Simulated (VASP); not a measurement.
# AlCu3 (Fm-3m) in VASP: elastic constants with LDA

Aim: the elastic constants of AlCu3 with LDA.

Everything below comes from runs of VASP 6.6.1. Logs are shortened: lines on timing, memory, paths and dates and some standing lists are left out, and cuts for length are marked.

## Step 1: The cell of the first run

It takes space group Fm-3m (No. 225, cubic). The conventional cell has a = 5.700 Å, b = 5.700 Å, c = 5.700 Å, α = 90.00°, β = 90.00°, γ = 90.00°. Al (site symmetry m-3m) has 14 Cu at 2.47 to 2.85 Å within 3.3 Å. Cu (site symmetry m-3m) has 8 Cu at 2.47 Å and 6 Al at 2.85 Å within 3.3 Å. Cu (site symmetry -43m) has 4 Al at 2.47 Å and 10 Cu at 2.47 to 2.85 Å within 3.3 Å.

## Step 2: Elastic constants, LDA

The input, INCAR:

```
SYSTEM = AlCu3
  PREC = Accurate
  ENCUT = 600
  EDIFF = 1E-8
  ISMEAR = -1
  SIGMA = 0.5
  LREAL = .FALSE.
  LASPH = .TRUE.
  NELM = 60
  ALGO = Normal
  ISIF = 3
  LWAVE = .FALSE.
  LCHARG = .TRUE.
  IBRION = 6
  NFREE = 2
  POTIM = 0.015
  NSW = 1
```

The input, KPOINTS:

```
Automatic mesh
0
G
  12 12 12
  0 0 0
```

The input, POSCAR:

```
AlCu3
1.0
    0.0000000000      2.8500014754      2.8500014754
    2.8500014754      0.0000000000      2.8500014754
    2.8500014754      2.8500014754      0.0000000000
Al Cu
1 3
Direct
    0.0000000000      0.0000000000      0.0000000000
    0.5000000000      0.5000000000      0.5000000000
    0.2500000000      0.2500000000      0.2500000000
    0.7500000000      0.7500000000      0.7500000000
```

Potentials or basis: VASP PAW LDA potentials, release 64 (Al, Cu).

On the command line:

```bash
cat potpaw_LDA.64/Al/POTCAR potpaw_LDA.64/Cu/POTCAR > POTCAR
mpirun -np 1 vasp_std > vasp.out
```

OUTCAR:

```text
SYSTEM = AlCu3
   PREC = Accurate
   ENCUT = 600
   EDIFF = 1E-8
   ISMEAR = -1
   LREAL = .FALSE.
   LASPH = .TRUE.
   NELM = 60
   ISIF = 3
   IBRION = 6
   NFREE = 2
   POTIM = 0.015
   NSW = 1

 ion  position               nearest neighbor table
   1  0.000  0.000  0.000-   4 2.47   4 2.47   3 2.47   4 2.47   3 2.47   3 2.47   4 2.47   3 2.47
                             2 2.85   2 2.85   2 2.85   2 2.85   2 2.85   2 2.85
   2  0.500  0.500  0.500-   3 2.47   3 2.47   3 2.47   4 2.47   4 2.47   4 2.47   3 2.47   4 2.47
                             1 2.85   1 2.85   1 2.85   1 2.85   1 2.85   1 2.85
   3  0.250  0.250  0.250-   1 2.47   1 2.47   1 2.47   2 2.47   2 2.47   2 2.47   1 2.47   2 2.47

   4  0.750  0.750  0.750-   2 2.47   2 2.47   1 2.47   2 2.47   1 2.47   1 2.47   2 2.47   1 2.47

  LATTYP: Found a face centered cubic cell.
 ALAT       =     5.7000029508

  Lattice vectors:

 A1 = (   0.0000000000,   2.8500014754,   2.8500014754)
 A2 = (   2.8500014754,   0.0000000000,   2.8500014754)
 A3 = (   2.8500014754,   2.8500014754,   0.0000000000)

Analysis of symmetry for initial positions (statically):
=====================================================================
 Subroutine PRICEL returns:
 Original cell was already a primitive cell.

 Routine SETGRP: Setting up the symmetry group for a
 face centered cubic supercell.

 Subroutine GETGRP returns: Found 48 space group operations
 (whereof 48 operations were pure point group operations)
 out of a pool of 48 trial point group operations.

The static configuration has the point symmetry O_h .

Analysis of symmetry for dynamics (positions and initial velocities):
=====================================================================
 Subroutine PRICEL returns:
 Original cell was already a primitive cell.

 Routine SETGRP: Setting up the symmetry group for a
 face centered cubic supercell.

 Subroutine GETGRP returns: Found 48 space group operations
 (whereof 48 operations were pure point group operations)
 out of a pool of 48 trial point group operations.

The dynamic configuration has the point symmetry O_h .

 Subroutine INISYM returns: Found 48 space group operations
 (whereof 48 operations are pure point group operations),
 and found     1 'primitive' translations

----------------------------------------------------------------------------------------

                                     Primitive cell

  volume of cell :      46.2983

  direct lattice vectors                    reciprocal lattice vectors
     0.000000000  2.850001475  2.850001475    -0.175438506  0.175438506  0.175438506
     2.850001475  0.000000000  2.850001475     0.175438506 -0.175438506  0.175438506
     2.850001475  2.850001475  0.000000000     0.175438506  0.175438506 -0.175438506

  length of vectors
     4.030510739  4.030510739  4.030510739     0.303868405  0.303868405  0.303868405

  position of ions in fractional coordinates (direct lattice)
     0.000000000  0.000000000  0.000000000
     0.500000000  0.500000000  0.500000000
     0.250000000  0.250000000  0.250000000
     0.750000000  0.750000000  0.750000000

  ion indices of the primitive-cell ions
   primitive index   ion index
                 1           1
[... 120 lines left out ...]
  ---------------------------------------------------
  free energy    TOTEN  =       -19.48746626 eV

  energy without entropy =      -18.53908114  energy(sigma->0) =      -19.01327370

------------------------ aborting loop because EDIFF is reached ----------------------------------------

  FORCE on cell =-STRESS in cart. coord.  units (eV):
  Direction    XX          YY          ZZ          XY          YZ          ZX
  --------------------------------------------------------------------------------------
  -------------------------------------------------------------------------------------
  Total        0.5492259      0.5492259      0.5492259     -0.0000000     -0.0000000     -0.0000000
  in kB       19.0062472     19.0062472     19.0062472     -0.0000000     -0.0000000     -0.0000000
  external PRESSURE =      19.0062472 kB  Pullay stress =       0.0000000 kB
[... 95 lines left out ...]
  FREE ENERGIE OF THE ION-ELECTRON SYSTEM (eV)
  ---------------------------------------------------
  free  energy   TOTEN  =       -19.4735943423 eV

  energy  without entropy=      -18.5404467737  energy(sigma->0) =      -19.00702056

[... ionic steps 4 to 16 ...]

--------------------------------------- Ionic step       17  -------------------------------------------

 number of electron      36.0000033 magnetization

------------------------ aborting loop because EDIFF is reached ----------------------------------------
[... 71 lines left out ...]
--------------------------------------- Ionic step       19  -------------------------------------------

 number of electron      36.0000033 magnetization

 Free energy of the ion-electron system (eV)
  ---------------------------------------------------
  ext. energy  EPLUGINS =         0.00000000
  ---------------------------------------------------
  free energy    TOTEN  =       -19.48672832 eV

  energy without entropy =      -18.53832424  energy(sigma->0) =      -19.01252628

 E-fermi :   9.1349     XC(G=0): -12.8546

 val. band max:        9.0528193294   @ k =  -0.3333  -0.1667  -0.1667
 cond. band min:       9.1754870262   @ k =   0.0000   0.3333   0.2500
 fundamental gap:      0.1226676968
 Fermi energy:         9.1348832587

 k-point     1 :       0.0000    0.0000    0.0000
  band No.  band energies     occupation
      1      -1.9228      2.00000
      2       3.9529      1.99994
      3       3.9530      1.99994
      4       4.0675      1.99992
      5       4.0707      1.99992
      6       4.0736      1.99992
[... 589 lines left out ...]
     21      14.1635      0.00009
     22      14.8601      0.00002

 [... further k-points ...]

------------------------ aborting loop because EDIFF is reached ----------------------------------------

  FORCE on cell =-STRESS in cart. coord.  units (eV):
  Direction    XX          YY          ZZ          XY          YZ          ZX
  --------------------------------------------------------------------------------------
  -------------------------------------------------------------------------------------
  Total        0.5500758      0.5510388      0.5510388      0.0000000      0.0005409      0.0000000
  in kB       19.0356574     19.0689813     19.0689813      0.0000000      0.0187172      0.0000000
  external PRESSURE =      19.0578733 kB  Pullay stress =       0.0000000 kB
[... 19 lines left out ...]
  FREE ENERGIE OF THE ION-ELECTRON SYSTEM (eV)
  ---------------------------------------------------
  free  energy   TOTEN  =       -19.4867283204 eV

  energy  without entropy=      -18.5383242396  energy(sigma->0) =      -19.01252628

 INTERNAL STRAIN TENSORS FROM STRAINED CELLS
 ============================================

 INTERNAL STRAIN TENSOR FOR ION    1 for displacements in x,y,z  (eV/Angst):
          X           Y           Z          XY          YZ          ZX
  --------------------------------------------------------------------------------
  x    -0.00000    -0.00000    -0.00000    -0.00000     0.00000    -0.00000
  y     0.00000     0.00000     0.00000     0.00000     0.00000     0.00000
  z    -0.00000    -0.00000     0.00000     0.00000     0.00000    -0.00000

 INTERNAL STRAIN TENSORS FROM DISPLACED ATOMS
 ============================================

 INTERNAL STRAIN TENSOR FOR ION    1 for displacements in x,y,z  (eV/Angst):
          X           Y           Z          XY          YZ          ZX
  --------------------------------------------------------------------------------
  x     0.00000     0.00000     0.00000     0.00000     0.00000     0.00000
  y     0.00000     0.00000     0.00000     0.00000     0.00000     0.00000
  z     0.00000     0.00000     0.00000     0.00000     0.00000     0.00000

 INTERNAL STRAIN TENSOR FOR ION    4 for displacements in x,y,z  (eV/Angst):
          X           Y           Z          XY          YZ          ZX
  --------------------------------------------------------------------------------
  x     0.00000     0.00000     0.00000     0.00000     0.03492     0.00000
  y     0.00000     0.00000     0.00000     0.00000     0.00000     0.03492
  z     0.00000     0.00000     0.00000     0.03492     0.00000     0.00000

 Eigenvectors and eigenvalues of the dynamical matrix
 ----------------------------------------------------

   1 f  =    9.214462 THz    57.896172 2PiTHz  307.361367 cm-1    38.107936 meV
             X         Y         Z           dx          dy          dz
      0.000000  0.000000  0.000000    -0.867034    0.184416    0.000000
      2.850001  2.850001  2.850001    -0.066935    0.014237   -0.000000
      1.425001  1.425001  1.425001     0.316615   -0.067343   -0.000000
      4.275002  4.275002  4.275002     0.316615   -0.067343    0.000000
[... 71 lines left out ...]
  12 f/i=    0.007172 THz     0.045064 2PiTHz    0.239239 cm-1     0.029662 meV
             X         Y         Z           dx          dy          dz
      0.000000  0.000000  0.000000     0.025013   -0.039096    0.349816
      2.850001  2.850001  2.850001     0.038283   -0.059837    0.535405
      1.425001  1.425001  1.425001     0.038295   -0.059856    0.535571
      4.275002  4.275002  4.275002     0.038295   -0.059856    0.535571

--------------------------------------------------------------------------------------------------------

 ELASTIC MODULI CONTR FROM IONIC RELAXATION (kBar)
 Direction    XX          YY          ZZ          XY          YZ          ZX
 --------------------------------------------------------------------------------
 XX           0.0000      0.0000      0.0000      0.0000      0.0000      0.0000
 YY           0.0000      0.0000      0.0000      0.0000      0.0000      0.0000
 ZZ           0.0000      0.0000      0.0000      0.0000      0.0000      0.0000
 XY           0.0000      0.0000      0.0000     -0.0130     -0.0000      0.0000
 YZ           0.0000      0.0000      0.0000     -0.0000     -0.0130      0.0000
 ZX           0.0000      0.0000      0.0000      0.0000      0.0000     -0.0130
 --------------------------------------------------------------------------------

 TOTAL ELASTIC MODULI (kBar)
 Direction    XX          YY          ZZ          XY          YZ          ZX
 --------------------------------------------------------------------------------
 XX        1657.9676   1637.9620   1637.9620      0.0000      0.0000     -0.0000
 YY        1637.9620   1657.9676   1637.9620      0.0000      0.0000     -0.0000
 ZZ        1637.9620   1637.9620   1657.9676      0.0000     -0.0000      0.0000
 XY           0.0000      0.0000      0.0000   1239.6585     -0.0000      0.0000
 YZ           0.0000      0.0000     -0.0000     -0.0000   1239.6585      0.0000
 ZX          -0.0000     -0.0000      0.0000      0.0000      0.0000   1239.6585
 --------------------------------------------------------------------------------
```

Wall time 1.8 h (1 thread of Oxide Virtual Turin-like, shared host); peak memory 0.83 GiB.

What came out:

```yaml
Elastic_constants_C11_C12_C44: 168, 166, 124 GPa
Voigt_bulk_modulus: 166 GPa
Highest_phonon_frequency_at_Γ: 307 cm⁻¹
```

Phonon frequencies in cm⁻¹ (negative: imaginary):
| q point | frequencies |
| --- | --- |
| (0.000, 0.000, 0.000) | 0 0 0 167 167 167 200 200 200 307 307 307 |

Elastic tensor in Voigt notation (GPa, in the Cartesian axes of the cell as first typed):
```
168 166 166   0   0   0
166 168 166   0   0   0
166 166 168   0   0   0
  0   0   0 124   0   0
  0   0   0   0 124   0
  0   0   0   0   0 124
```

Clamped-ion elastic tensor (GPa):
```
168 166 166   0   0   0
166 168 166   0   0   0
166 166 168   0   0   0
  0   0   0 124   0   0
  0   0   0   0 124   0
  0   0   0   0   0 124
```

Note on the elastic constants: the cell is under a pressure of 1.9 GPa, the mean of the first three numbers on the first "in kB" line of OUTCAR. By the convention of its IBRION = 6 tables, VASP leaves the pressure out of the nine constants of the upper-left block (C11, C12, …, C33). The slopes of stress against strain, which give the moduli and decide stability, include it. So 1.9 GPa was added to those nine, and the others, such as C44, are unchanged. That makes C11 168 GPa in place of 166, and the Voigt bulk modulus 166 GPa in place of 164. The table in the OUTCAR excerpt is as VASP printed it.

Caveat: the cell is under stress, which shifts elastic constants; so wide a smearing shifts energies and pressures.
